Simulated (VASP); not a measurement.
# ScAl3 (Pm-3m) in VASP: notebook, part 2 of 2

VASP 6.6.1. Earlier steps stand in the parts before.

## (4) Single point, PBE

This run uses another cell than the first one, of 17.30 Å³/atom.

INCAR reads:

```
ALGO     = Normal         # electronic algorithm
EDIFF    = 1E-6           # SCF threshold, eV
ENCUT    = 500            # plane-wave cutoff, eV
GGA      = PE             # functional
GGA_COMPAT= False        
ISIF     = 2              # what is computed and relaxed
ISMEAR   = 1              # smearing method
LASPH    = True           # aspherical terms in the spheres
LCHARG   = True           # write CHGCAR
LELF     = True           # ELF
LREAL    = False          # projectors in reciprocal space
LVHAR    = True         
LWAVE    = False          # write WAVECAR
NBANDS   = 18             # bands
NELM     = 120            # most SCF steps
PREC     = Accurate       # precision mode
SIGMA    = 0.2            # smearing width, eV
```

KPOINTS reads:

```
k-points
0
Gamma
  10 10 10
```

POSCAR reads:

```
ScAl3
1.0
    4.1053855008      0.0000000000      0.0000000000
    0.0000000000      4.1053855008      0.0000000000
    0.0000000000      0.0000000000      4.1053855008
Sc Al
1 3
Direct
    0.0000000000      0.0000000000      0.0000000000
    0.5000000000      0.0000000000      0.5000000000
    0.0000000000      0.5000000000      0.5000000000
    0.5000000000      0.5000000000      0.0000000000
```

Potentials or basis: VASP PAW PBE potentials, release 64 (Sc_sv, Al).

Command:

```console
cat potpaw_PBE.64/Sc_sv/POTCAR potpaw_PBE.64/Al/POTCAR > POTCAR
mpirun -np 1 vasp_std > vasp.out
```

OUTCAR:

```text
EDIFF = 1E-6
   ENCUT = 500
   GGA = PE
   ISIF = 2
   ISMEAR = 1
   LASPH = True
   LREAL = False
   NELM = 120
   PREC = Accurate

 ion  position               nearest neighbor table
   1  0.000  0.000  0.000-   2 2.90   3 2.90   4 2.90   2 2.90   3 2.90   3 2.90   4 2.90   3 2.90
                             2 2.90   4 2.90   2 2.90   4 2.90
   2  0.500  0.000  0.500-   1 2.90   3 2.90   4 2.90   1 2.90   4 2.90   3 2.90   4 2.90   4 2.90
                             1 2.90   3 2.90   1 2.90   3 2.90
   3  0.000  0.500  0.500-   1 2.90   2 2.90   4 2.90   1 2.90   4 2.90   1 2.90   2 2.90   1 2.90
                             2 2.90   4 2.90   4 2.90   2 2.90
   4  0.500  0.500  0.000-   1 2.90   2 2.90   3 2.90   2 2.90   3 2.90   1 2.90   2 2.90   2 2.90
                             1 2.90   3 2.90   3 2.90   1 2.90

  LATTYP: Found a simple cubic cell.
 ALAT       =     4.1053855008

  Lattice vectors:

 A1 = (   4.1053855008,   0.0000000000,   0.0000000000)
 A2 = (   0.0000000000,   4.1053855008,   0.0000000000)
 A3 = (   0.0000000000,   0.0000000000,   4.1053855008)

Analysis of symmetry for initial positions (statically):
=====================================================================
 Subroutine PRICEL returns:
 Original cell was already a primitive cell.

 Routine SETGRP: Setting up the symmetry group for a
 simple cubic supercell.

 Subroutine GETGRP returns: Found 48 space group operations
 (whereof 48 operations were pure point group operations)
 out of a pool of 48 trial point group operations.

The static configuration has the point symmetry O_h .

Analysis of symmetry for dynamics (positions and initial velocities):
=====================================================================
 Subroutine PRICEL returns:
 Original cell was already a primitive cell.

 Routine SETGRP: Setting up the symmetry group for a
 simple cubic supercell.

 Subroutine GETGRP returns: Found 48 space group operations
 (whereof 48 operations were pure point group operations)
[... 128 lines left out ...]
  Fermi-wavevector in a.u.,A,eV,Ry     =   1.082424  2.045485 15.941164  1.171642
  Thomas-Fermi vector in A             =   2.218465
   LORBIT       =      0    0 simple, 1 ext, 2 COOP (PROOUT), +10 PAW based schemes
   GGA     = PE    functional components
   LHFCALC =     F    Hartree Fock is set to
   AEXX    =    0.0000 exact exchange contribution
   IVDW    =     0    specifies the selected vdW correction
   LEPSILON=     F    determine dielectric tensor
   LRPA    =     F    only Hartree local field effects (RPA)
 non-spin polarized calculation
 Methfessel and Paxton  Order N= 1 SIGMA  =   0.20
  energy-cutoff  :      500.00
  volume of cell :       69.19
 maximum number of plane-waves:      1791
 NGX is ok and might be reduce to    30

 number of electron      19.9999995 magnetization

 Free energy of the ion-electron system (eV)
  ---------------------------------------------------
  ext. energy  EPLUGINS =         0.00000000
  ---------------------------------------------------
  free energy    TOTEN  =       -19.29641848 eV

  energy without entropy =      -19.29704810  energy(sigma->0) =      -19.29662836

 E-fermi :   7.1764     XC(G=0): -10.3669

 val. band max:        7.1180993993   @ k =   0.5000   0.1000   0.1000
 cond. band min:       7.1914341694   @ k =   0.3000   0.0000   0.0000
 fundamental gap:      0.0733347701
 Fermi energy:         7.1763522562

 k-point     1 :       0.0000    0.0000    0.0000
  band No.  band energies     occupation
      1     -41.8572      2.00000
      2     -20.5556      2.00000
      3     -20.5556      2.00000
      4     -20.5556      2.00000
      5      -2.8064      2.00000
      6       4.5527      2.00000
[... 481 lines left out ...]
      5      -1.8307      2.00000
      6       1.6478      2.00000
[... 10 lines left out ...]
     17      11.9147      0.00000
     18      12.6803      0.00000

 [... further k-points ...]

------------------------ aborting loop because EDIFF is reached ----------------------------------------

  FORCE on cell =-STRESS in cart. coord.  units (eV):
  Direction    XX          YY          ZZ          XY          YZ          ZX
  --------------------------------------------------------------------------------------
  -------------------------------------------------------------------------------------
  Total       -0.0004536     -0.0004536     -0.0004536      0.0000000     -0.0000000      0.0000000
  in kB       -0.0105043     -0.0105043     -0.0105043      0.0000000     -0.0000000      0.0000000
  external PRESSURE =      -0.0105043 kB  Pullay stress =       0.0000000 kB

 VOLUME and BASIS-vectors are now :
 -----------------------------------------------------------------------------
  energy-cutoff  :      500.00
  volume of cell :       69.19
      direct lattice vectors                 reciprocal lattice vectors
     4.105385501  0.000000000  0.000000000     0.243582484  0.000000000  0.000000000
     0.000000000  4.105385501  0.000000000     0.000000000  0.243582484  0.000000000
     0.000000000  0.000000000  4.105385501     0.000000000  0.000000000  0.243582484

 POSITION                                       TOTAL-FORCE (eV/Angst)
 -----------------------------------------------------------------------------------
      0.00000      0.00000      0.00000         0.000000      0.000000      0.000000
      2.05269      0.00000      2.05269         0.000000      0.000000      0.000000
      0.00000      2.05269      2.05269         0.000000      0.000000      0.000000
      2.05269      2.05269      0.00000         0.000000      0.000000      0.000000
 -----------------------------------------------------------------------------------
    total drift:                                0.000000     -0.000000      0.000000

  FREE ENERGIE OF THE ION-ELECTRON SYSTEM (eV)
  ---------------------------------------------------
  free  energy   TOTEN  =       -19.2964184835 eV

  energy  without entropy=      -19.2970481014  energy(sigma->0) =      -19.29662836
```

OSZICAR:

```text
N       E                     dE             d eps       ncg     rms          rms(c)
DAV:   1     0.104528031034E+03    0.10453E+03   -0.81180E+03  2016   0.976E+02
DAV:   2    -0.152765124828E+02   -0.11980E+03   -0.11661E+03  2016   0.284E+02
DAV:   3    -0.201805380383E+02   -0.49040E+01   -0.47449E+01  3072   0.548E+01
DAV:   4    -0.203072576223E+02   -0.12672E+00   -0.12602E+00  3056   0.875E+00
DAV:   5    -0.203100165883E+02   -0.27590E-02   -0.27586E-02  2994   0.119E+00    0.870E+00
DAV:   6    -0.193652255496E+02    0.94479E+00   -0.36423E+00  3046   0.199E+01    0.298E+00
DAV:   7    -0.193211191663E+02    0.44106E-01   -0.12128E-01  3064   0.266E+00    0.184E+00
DAV:   8    -0.192971947968E+02    0.23924E-01   -0.47306E-02  3238   0.184E+00    0.318E-01
DAV:   9    -0.192968804777E+02    0.31432E-03   -0.10869E-02  3138   0.116E+00    0.195E-01
DAV:  10    -0.192964262074E+02    0.45427E-03   -0.17614E-03  3290   0.419E-01    0.460E-02
DAV:  11    -0.192964469316E+02   -0.20724E-04   -0.12230E-04  3228   0.906E-02    0.408E-02
DAV:  12    -0.192964179715E+02    0.28960E-04   -0.12702E-04  2914   0.123E-01    0.427E-03
DAV:  13    -0.192964184835E+02   -0.51199E-06   -0.27780E-06  2626   0.128E-02
   1 F= -.19296418E+02 E0= -.19296628E+02  d E =0.629618E-03
```

stdout:

```text
POSCAR found type information on POSCAR ScAl
 POSCAR found :  2 types and       4 ions
 scaLAPACK will be used
 LDA part: xc-table for (Slater+PW92), standard interpolation
 POSCAR, INCAR and KPOINTS ok, starting setup
 FFT: planning ... GRIDC
 FFT: planning ... GRID_SOFT
 FFT: planning ... GRID
 WAVECAR not read
 entering main loop
```

Run time: 89 s. Hardware: 1 thread of Intel Xeon (Emerald Rapids), shared host; peak memory 0.21 GiB.

Results:

```yaml
Free_energy: -19.2964 eV
Pressure: 0.0 GPa
Band_gap_on_the_k_mesh: zero (bands 10 and 11 overlap by 3.74 eV)
```

## (5) Summary

| cell | gap on the mesh (eV) | pressure (GPa) |
| --- | --- | --- |
| a = 4.022 Å, 4 atoms | none | 6.1 |
| a = 4.146 Å, 4 atoms | none | -2.4 |
| a = 4.105 Å, 4 atoms | none | 0.0 |

Alike in all rows: task single point; level PBE; potentials or basis VASP PAW PBE potentials, release 64 (Sc_sv, Al); no spin polarisation; k mesh 10 × 10 × 10; cutoff (eV) 500; smearing methfessel-paxton 0.2 eV.

Caveats: the cell stands under pressure (at least some runs).

Total energies depend on the potentials used, so only differences within one code and one set of settings carry meaning.

The gap in the log of VASP goes by the Fermi energy; the results here count the filled bands.